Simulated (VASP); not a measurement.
# Co (P6_3/mmc) in VASP: notebook

The runs below take Co through single point, with PBE.

Everything below comes from runs of VASP 6.6.1. Logs are shortened: lines on timing, memory, paths and dates and some standing lists are left out, and cuts for length are marked.

## 1. The cell of the first run

Symmetry: P6_3/mmc, No. 194, hexagonal system. Conventional cell: a = 2.527 Å, b = 2.527 Å, c = 4.119 Å, α = 90.00°, β = 90.00°, γ = 120.00°. Co (site symmetry -6m2) has 12 Co at 2.52 to 2.53 Å within 3.3 Å.

## 2. Single point, PBE

File INCAR:

```
SYSTEM = Co
  PREC = Accurate
  ENCUT = 520
  EDIFF = 1E-6
  ISMEAR = -1
  SIGMA = 0.1
  LREAL = .FALSE.
  LASPH = .TRUE.
  NELM = 100
  ALGO = Normal
  ISIF = 2
  LWAVE = .FALSE.
  LCHARG = .FALSE.
  GGA = PE
  NBANDS = 16
```

File KPOINTS:

```
Automatic mesh
0
G
  13 13 7
  0 0 0
```

File POSCAR:

```
Co
1.0
    2.5270016500      0.0000000000      0.0000000000
   -1.2635008200      2.1884476200      0.0000000000
    0.0000000000      0.0000000000      4.1190000000
Co
2
Direct
    0.3333333300      0.6666666700      0.2500000000
    0.6666666700      0.3333333300      0.7500000000
```

Potentials or basis: VASP PAW PBE potentials, release 64 (Co).

The run is started by

```sh
cat potpaw_PBE.64/Co/POTCAR > POTCAR
mpirun -np 1 vasp_std > vasp.out
```

OUTCAR:

```text
SYSTEM = Co
   PREC = Accurate
   ENCUT = 520
   EDIFF = 1E-6
   ISMEAR = -1
   LREAL = .FALSE.
   LASPH = .TRUE.
   NELM = 100
   ISIF = 2
   GGA = PE

 ion  position               nearest neighbor table
   1  0.333  0.667  0.250-   2 2.52   2 2.52   2 2.52   2 2.52   2 2.52   2 2.52
   2  0.667  0.333  0.750-   1 2.52   1 2.52   1 2.52   1 2.52   1 2.52   1 2.52

  LATTYP: Found a hexagonal cell.
 ALAT       =     2.5270016500
 C/A-ratio  =     1.6299949784

  Lattice vectors:

 A1 = (   2.5270016500,   0.0000000000,   0.0000000000)
 A2 = (  -1.2635008200,   2.1884476200,   0.0000000000)
 A3 = (   0.0000000000,   0.0000000000,   4.1190000000)

Analysis of symmetry for initial positions (statically):
=====================================================================
 Subroutine PRICEL returns:
 Original cell was already a primitive cell.

 Routine SETGRP: Setting up the symmetry group for a
 hexagonal supercell.

 Subroutine GETGRP returns: Found 24 space group operations
 (whereof 12 operations were pure point group operations)
 out of a pool of 24 trial point group operations.

The static configuration has the point symmetry D_3d.
 The point group associated with its full space group is D_6h.

Analysis of symmetry for dynamics (positions and initial velocities):
=====================================================================
 Subroutine PRICEL returns:
 Original cell was already a primitive cell.

 Routine SETGRP: Setting up the symmetry group for a
 hexagonal supercell.

 Subroutine GETGRP returns: Found 24 space group operations
 (whereof 12 operations were pure point group operations)
 out of a pool of 24 trial point group operations.

The dynamic configuration has the point symmetry D_3d.
 The point group associated with its full space group is D_6h.

 Subroutine INISYM returns: Found 24 space group operations
 (whereof 12 operations are pure point group operations),
 and found     1 'primitive' translations

----------------------------------------------------------------------------------------

                                     Primitive cell

  volume of cell :      22.7789

  direct lattice vectors                    reciprocal lattice vectors
     2.527001650  0.000000000  0.000000000     0.395725899  0.228472454  0.000000000
    -1.263500820  2.188447620  0.000000000     0.000000000  0.456944910  0.000000000
     0.000000000  0.000000000  4.119000000     0.000000000  0.000000000  0.242777373

  length of vectors
     2.527001650  2.527001644  4.119000000     0.456944909  0.456944910  0.242777373

  position of ions in fractional coordinates (direct lattice)
     0.333333330  0.666666670  0.250000000
     0.666666670  0.333333330  0.750000000

  ion indices of the primitive-cell ions
   primitive index   ion index
                 1           1
                 2           2

----------------------------------------------------------------------------------------

 KPOINTS: Automatic mesh

Automatic generation of k-mesh.
 Grid dimensions read from file:
 generate k-points for:   13   13    7

 Generating k-lattice:

  Cartesian coordinates                     Fractional coordinates (reciprocal lattice)
     0.030440454  0.017574804  0.000000000     0.076923077  0.000000000  0.000000000
     0.000000000  0.035149608  0.000000000     0.000000000  0.076923077  0.000000000
     0.000000000  0.000000000  0.034682482     0.000000000  0.000000000  0.142857143

  Length of vectors
     0.035149608  0.035149608  0.034682482

  Shift w.r.t. Gamma in fractional coordinates (k-lattice)
     0.000000000  0.000000000  0.000000000

 Subroutine IBZKPT returns following result:
 ===========================================

 Found     84 irreducible k-points:

 Following reciprocal coordinates:
            Coordinates               Weight
  0.000000  0.000000  0.000000      1.000000
  0.076923  0.000000  0.000000      6.000000
  0.153846 -0.000000  0.000000      6.000000
  0.230769 -0.000000  0.000000      6.000000
  0.307692 -0.000000  0.000000      6.000000
  0.384615 -0.000000  0.000000      6.000000
[... 16 lines left out ...]
  0.076923  0.000000  0.142857     12.000000
  0.153846 -0.000000  0.142857     12.000000
 [... further k-points ...]
   k-points           NKPTS =     84   k-points in BZ     NKDIM =     84   number of bands    NBANDS=     16
   number of dos      NEDOS =    301   number of ions     NIONS =      2
   total plane-waves  NPLWV =  12800
   dimension x,y,z NGX =    20 NGY =   20 NGZ =   32
   dimension x,y,z NGXF=    40 NGYF=   40 NGZF=   64
   ions per type =               2
   NGX,Y,Z   is equivalent  to a cutoff of  13.16, 13.16, 12.92 a.u.
   NGXF,Y,Z  is equivalent  to a cutoff of  26.32, 26.32, 25.83 a.u.
 SYSTEM =  Co
   PREC   = accura    normal or accurate (medium, high low for compatibility)
   ISTART =      0    job   : 0-new  1-cont  2-samecut
   ICHARG =      2    charge: 1-file 2-atom 10-const
   ISPIN  =      1    spin polarized calculation?
   LNONCOLLINEAR =      F non collinear calculations
   LSORBIT =      F    spin-orbit coupling
   LASPH  =      T    aspherical Exc in radial PAW
   ENCUT  =  520.0 eV  38.22 Ry    6.18 a.u.   4.70  4.70  7.66*2*pi/ulx,y,z
   NELM   =    100;   NELMIN=  2; NELMDL= -5     # of ELM steps
   EDIFF  = 0.1E-05   stopping-criterion for ELM
   LREAL  =      F    real-space projection
   EDIFFG = 0.1E-04   stopping-criterion for IOM
   NSW    =      0    number of steps for IOM
   IBRION =     -1    ionic relax: 0-MD 1-quasi-New 2-CG
   NFREE  =      0    steps in history (QN), initial steepest desc. (CG)
   ISIF   =      2    stress and relaxation
   ISYM   =      2    0-nonsym 1-usesym 2-fastsym
   POTIM  = 0.5000    time-step for ionic-motion
   TEBEG  =    0.0;   TEEND  =   0.0 temperature during run
   PSTRESS=    0.0 pullay stress
   NELECT =      18.0000    total number of electrons
   NUPDOWN=      -1.0000    fix difference up-down
   EMIN   =  10.00;   EMAX   =-10.00  energy-range for DOS
   EFERMI =   0.00;   METHOD = LEGACY
   ISMEAR =    -1;   SIGMA  =   0.10  broadening in eV -4-tet -1-fermi 0-gaus
   EFERMI_NEDOS =   21; number of points for ismear=-14 and -15
   IALGO  =     38    algorithm
   IMIX   =      4    mixing-type and parameters
     AMIX     =   0.40;   BMIX     =  1.00
     AMIX_MAG =   1.60;   BMIX_MAG =  1.00
  volume/ion in A,a.u.               =      11.39        76.86
  Fermi-wavevector in a.u.,A,eV,Ry     =   1.513519  2.860136 31.167401  2.290739
  Thomas-Fermi vector in A             =   2.623299
   LORBIT       =      0    0 simple, 1 ext, 2 COOP (PROOUT), +10 PAW based schemes
   GGA     = PE    functional components
   LHFCALC =     F    Hartree Fock is set to
   AEXX    =    0.0000 exact exchange contribution
   IVDW    =     0    specifies the selected vdW correction
   LEPSILON=     F    determine dielectric tensor
   LRPA    =     F    only Hartree local field effects (RPA)
 non-spin polarized calculation
  energy-cutoff  :      520.00
  volume of cell :       22.78
 maximum number of plane-waves:       625
 NGX is ok and might be reduce to    20
   NGX =  9   NGY =  9   NGZ = 15

 number of electron      18.0000003 magnetization

 Free energy of the ion-electron system (eV)
  ---------------------------------------------------
  ext. energy  EPLUGINS =         0.00000000
  ---------------------------------------------------
  free energy    TOTEN  =       -13.59072049 eV

  energy without entropy =      -13.38831787  energy(sigma->0) =      -13.48951918

 E-fermi :   9.4389     XC(G=0): -13.1364

 val. band max:        9.4348599382   @ k =   0.3846   0.1538   0.1429
 cond. band min:       9.4399158294   @ k =   0.3846  -0.0000   0.0000
 fundamental gap:      0.0050558912
 Fermi energy:         9.4389268766

 k-point     1 :       0.0000    0.0000    0.0000
  band No.  band energies     occupation
      1       0.9442      2.00000
      2       5.1131      2.00000
      3       7.7474      2.00000
      4       7.8224      2.00000
      5       7.8224      2.00000
      6       8.1229      2.00000
[... 8 lines left out ...]
     15      33.5603      0.00000
     16      33.5603      0.00000

 k-point     2 :       0.0769    0.0000    0.0000
  band No.  band energies     occupation
      1       1.1456      2.00000
      2       5.2418      2.00000
      3       7.5894      2.00000
      4       7.9171      2.00000
      5       7.9489      2.00000
      6       8.0758      2.00000
[... 8 lines left out ...]
     15      31.6233      0.00000
     16      31.6940      0.00000

 k-point     3 :       0.1538   -0.0000    0.0000
  band No.  band energies     occupation
      1       1.7340      2.00000
      2       5.5774      2.00000
      3       7.3418      2.00000
      4       7.5508      2.00000
      5       7.9072      2.00000
      6       8.1872      1.99999
[... 8 lines left out ...]
     15      29.5183      0.00000
     16      30.7541      0.00000

 k-point     4 :       0.2308   -0.0000    0.0000
  band No.  band energies     occupation
      1       2.6537      2.00000
      2       5.9308      2.00000
      3       6.8918      2.00000
      4       7.1259      2.00000
      5       7.7753      2.00000
      6       8.1029      2.00000
[... 8 lines left out ...]
     15      27.5893      0.00000
     16      29.7973      0.00000
[... 324 lines left out ...]
 k-point    22 :       0.0000    0.0000    0.1429
  band No.  band energies     occupation
      1       1.1404      2.00000
      2       5.0155      2.00000
      3       7.6947      2.00000
      4       7.7778      2.00000
      5       7.7778      2.00000
      6       8.0716      2.00000
[... 8 lines left out ...]
     15      32.5695      0.00000
     16      33.6907      0.00000

 k-point    23 :       0.0769    0.0000    0.1429
  band No.  band energies     occupation
      1       1.3396      2.00000
      2       5.1536      2.00000
      3       7.5849      2.00000
      4       7.8284      2.00000
      5       7.8624      2.00000
      6       7.9058      2.00000
[... 8 lines left out ...]
     15      31.5734      0.00000
     16      31.8820      0.00000

 k-point    24 :       0.1538   -0.0000    0.1429
  band No.  band energies     occupation
      1       1.9201      2.00000
      2       5.5188      2.00000
      3       7.3212      2.00000
      4       7.3650      2.00000
      5       7.8301      2.00000
      6       8.0675      2.00000
[... 8 lines left out ...]
     15      29.7390      0.00000
     16      30.4829      0.00000

 [... further k-points ...]
[... 5 lines left out ...]
  --------------------------------------------------------------------------------------
  -------------------------------------------------------------------------------------
  Total       -2.5621211     -2.5621211     -2.9706290     -0.0000000      0.0000000      0.0000000
  in kB     -180.2091204   -180.2091197   -208.9418955     -0.0000004      0.0000000      0.0000000
  external PRESSURE =    -189.7867119 kB  Pullay stress =       0.0000000 kB

 VOLUME and BASIS-vectors are now :
 -----------------------------------------------------------------------------
  energy-cutoff  :      520.00
  volume of cell :       22.78
      direct lattice vectors                 reciprocal lattice vectors
     2.527001650  0.000000000  0.000000000     0.395725899  0.228472454  0.000000000
    -1.263500820  2.188447620  0.000000000     0.000000000  0.456944910  0.000000000
     0.000000000  0.000000000  4.119000000     0.000000000  0.000000000  0.242777373

 POSITION                                       TOTAL-FORCE (eV/Angst)
 -----------------------------------------------------------------------------------
     -0.00000      1.45897      1.02975         0.000000      0.000000      0.000000
      1.26350      0.72948      3.08925        -0.000000      0.000000      0.000000
 -----------------------------------------------------------------------------------
    total drift:                               -0.000000      0.000000     -0.000000

  FREE ENERGIE OF THE ION-ELECTRON SYSTEM (eV)
  ---------------------------------------------------
  free  energy   TOTEN  =       -13.5907204892 eV

  energy  without entropy=      -13.3883178661  energy(sigma->0) =      -13.48951918
```

It took 19 s on 1 thread of Intel Xeon Platinum 8488C (Sapphire Rapids), shared host; peak memory 0.15 GiB.

Results:

```yaml
Free_energy: -13.5907 eV
Pressure: -19.0 GPa
Band_gap_on_the_k_mesh: zero (band 9 reaches 9.75 eV, above the bottom of band 10 at 8.45 eV)
```

Caveat: the run has no spin polarisation. Spin polarisation is off, so any magnetic state and its effect on volume and gap are missing.

## 3. Single point, PBE, collinear spin, ferromagnetic start

File INCAR:

```
SYSTEM = Co
  PREC = Accurate
  ENCUT = 520
  EDIFF = 1E-6
  ISMEAR = -1
  SIGMA = 0.1
  LREAL = .FALSE.
  LASPH = .TRUE.
  NELM = 150
  ALGO = Normal
  ISIF = 2
  LWAVE = .FALSE.
  LCHARG = .TRUE.
  ISPIN = 2
  MAGMOM = 3 3
  LORBIT = 11
  LMAXMIX = 4
  GGA = PE
  LELF = .TRUE.
  LVHAR = .TRUE.
  NBANDS = 20
```

File KPOINTS:

```
regular mesh
0
G
  13 13 7
  0 0 0
```

POSCAR is that of step 2.

Potentials or basis: VASP PAW PBE potentials, release 64 (Co).

The run is started by

```sh
cat potpaw_PBE.64/Co/POTCAR > POTCAR
mpirun -np 1 vasp_std > vasp.out
```

It took 48 s on 1 thread of Intel Xeon Platinum 8488C (Sapphire Rapids), shared host; peak memory 0.18 GiB.

Results (log left out):

| Quantity | Value |
| --- | --- |
| Free energy | -14.0674 eV |
| Pressure | -9.6 GPa |
| Net moment | 3.26 μB per cell |
| Site moments | Co +1.66 μB |
| Valence electrons inside the program's atomic spheres | Co 8.18 |

Stress tensor (GPa, compression positive):
```
 -9.16   0.00   0.00
  0.00  -9.16   0.00
  0.00   0.00 -10.39
```

Levels at points of the mesh, in eV from the Fermi level:
Spin up:
```tsv
k point	band 9	band 10	band 11	band 12	band 13	band 14
(0.00, 0.00, 0.00)	-1.91	-0.92	-0.92	-0.13	5.82	21.66
```
Spin down:
```csv
k point,band 5,band 6,band 7,band 8,band 9,band 10
"(0.00, 0.00, 0.00)",-0.87,-0.54,-0.54,-0.22,-0.11,-0.11
```

## 4. Single point, PBE, collinear spin, antiferromagnetic start

File INCAR:

```
SYSTEM = Co
ALGO = Normal
EDIFF = 1E-7
ENCUT = 520
GGA = PE
ISIF = 2
ISMEAR = -1
ISPIN = 2
LASPH = .TRUE.
LCHARG = .FALSE.
LMAXMIX = 4
LORBIT = 11
LREAL = .FALSE.
LWAVE = .FALSE.
MAGMOM = 3 -3
NBANDS = 20
NELM = 150
PREC = Accurate
SIGMA = 0.1
```

File KPOINTS:

```
k-points
0
G
  13 13 7
  0 0 0
```

POSCAR is that of step 3.

The run is started by

```sh
cat potpaw_PBE.64/Co/POTCAR > POTCAR
mpirun -np 1 vasp_std > vasp.out
```

Wall time 58 s (1 thread of Intel Xeon Platinum 8488C (Sapphire Rapids), shared host); peak memory 0.18 GiB.

It converged, with:

```
Free energy                                           : -13.6276 eV
Pressure                                              : -13.4 GPa
Band gap on the k mesh                                : zero (filled and empty bands overlap)
Net moment                                            : 0.00 μB per cell
Site moments                                          : Co +1.11, -1.11 μB
Valence electrons inside the program's atomic spheres : Co 8.18
```

Stress tensor (GPa, compression positive):
```
-14.10   0.00   0.00
  0.00 -14.10   0.00
  0.00   0.00 -11.97
```

Levels at points of the mesh, in eV from the Fermi level:
Spin up:
```tsv
k point	band 5	band 6	band 7	band 8	band 9	band 10	band 11	band 12	band 13	band 14
(0.00, 0.00, 0.00)	-1.79	-1.34	-1.34	-0.96	-0.96	-0.17	0.28	0.28	6.31	21.54
```
Spin down:
| k point | band 5 | band 6 | band 7 | band 8 | band 9 | band 10 | band 11 | band 12 | band 13 | band 14 |
| --- | --- | --- | --- | --- | --- | --- | --- | --- | --- | --- |
| (0.00, 0.00, 0.00) | -1.79 | -1.34 | -1.34 | -0.96 | -0.96 | -0.17 | 0.28 | 0.28 | 6.31 | 21.54 |

## 5. Single point, PBE, collinear spin, ferromagnetic start

File INCAR:

```
  PREC = Accurate
  ENCUT = 520
  EDIFF = 1E-6
  ISMEAR = -1
  SIGMA = 0.1
  LREAL = F
  LASPH = T
  NELM = 150
  ALGO = Normal
  ISIF = 2
  LWAVE = F
  LCHARG = F
  ISPIN = 2
  MAGMOM = 1.89 1.89
  LORBIT = 11
  LMAXMIX = 4
  GGA = PE
  NBANDS = 20
```

File KPOINTS:

```
regular mesh
0
Gamma
  13 13 7
```

POSCAR is that of step 4.

The run is started by

```sh
cat potpaw_PBE.64/Co/POTCAR > POTCAR
mpirun -np 1 vasp_std > vasp.out
```

It took 48 s on 1 thread of Intel Xeon Platinum 8488C (Sapphire Rapids), shared host; peak memory 0.18 GiB.

It converged, with:

* Free energy: -14.0674 eV
* Pressure: -9.5 GPa
* Net moment: 3.26 μB per cell
* Site moments: Co +1.66 μB
* Valence electrons inside the program's atomic spheres: Co 8.18

Stress tensor (GPa, compression positive):
```
 -9.13   0.00   0.00
  0.00  -9.13   0.00
  0.00   0.00 -10.36
```

Levels at points of the mesh, in eV from the Fermi level:
Spin up:
| k point | band 9 | band 10 | band 11 | band 12 | band 13 | band 14 |
| --- | --- | --- | --- | --- | --- | --- |
| (0.00, 0.00, 0.00) | -1.91 | -0.92 | -0.92 | -0.13 | 5.82 | 21.66 |
Spin down:
```
           k point  band 4  band 5  band 6  band 7  band 8  band 9  band 10  band 11
(0.00, 0.00, 0.00)   -0.87   -0.87   -0.54   -0.54   -0.22   -0.11    -0.11     1.00
```

## 6. Single point, PBE, collinear spin, antiferromagnetic start

File INCAR:

```
PREC     = Accurate       # precision mode
ENCUT    = 520            # plane-wave cutoff, eV
EDIFF    = 1E-6           # SCF threshold, eV
ISMEAR   = -1             # smearing method
SIGMA    = 0.1            # smearing width, eV
LREAL    = False          # projectors in reciprocal space
LASPH    = True           # aspherical terms in the spheres
NELM     = 150            # most SCF steps
ALGO     = Normal         # electronic algorithm
ISIF     = 2              # what is computed and relaxed
LWAVE    = False          # write WAVECAR
LCHARG   = False          # write CHGCAR
ISPIN    = 2              # spin polarisation
MAGMOM   = 3 -3           # initial moments
LORBIT   = 11             # projections on sites
LMAXMIX  = 4              # l up to which the mixer works
GGA      = PE             # functional
NBANDS   = 20             # bands
```

File KPOINTS:

```
Automatic mesh
0
Gamma
  13 13 7
```

POSCAR is that of step 5.

Potentials or basis: VASP PAW PBE potentials, release 64 (Co).

The run is started by

```sh
cat potpaw_PBE.64/Co/POTCAR > POTCAR
mpirun -np 1 vasp_std > vasp.out
```

Wall time 58 s (1 thread of Intel Xeon Platinum 8488C (Sapphire Rapids), shared host); peak memory 0.18 GiB.

Results (log left out):

| Item | Value |
| --- | --- |
| Free energy | -13.6276 eV |
| Pressure | -13.4 GPa |
| Band gap on the k mesh | zero (filled and empty bands overlap) |
| Net moment | 0.00 μB per cell |
| Site moments | Co +1.11, -1.11 μB |
| Valence electrons inside the program's atomic spheres | Co 8.18 |

Stress tensor (GPa, compression positive):
```
-14.10   0.00   0.00
  0.00 -14.10   0.00
  0.00   0.00 -11.98
```

Levels at points of the mesh, in eV from the Fermi level:
Spin up:
```tsv
k point	band 6	band 7	band 8	band 9	band 10	band 11	band 12	band 13
(0.00, 0.00, 0.00)	-1.34	-1.34	-0.96	-0.96	-0.17	0.28	0.28	6.31
```
Spin down:
```tsv
k point	band 5	band 6	band 7	band 8	band 9	band 10	band 11	band 12	band 13	band 14
(0.00, 0.00, 0.00)	-1.79	-1.34	-1.34	-0.96	-0.96	-0.17	0.28	0.28	6.31	21.54
```

## 7. Summary

```csv
spin,gap on the mesh (eV),pressure (GPa),moment (μB)
off,none,-19.0,-
"collinear, ferromagnetic start",none,-9.5,3.26
"collinear, antiferromagnetic start",none,-13.4,0.00
```

Alike in all rows: task single point; level PBE; potentials or basis VASP PAW PBE potentials, release 64 (Co); cell as given; k mesh 13 × 13 × 7; cutoff (eV) 520; smearing fermi-dirac 0.1 eV.

Every run on the cell as given and a fine mesh finds a metal.

Absolute energies hang on the potentials; compare differences alone.
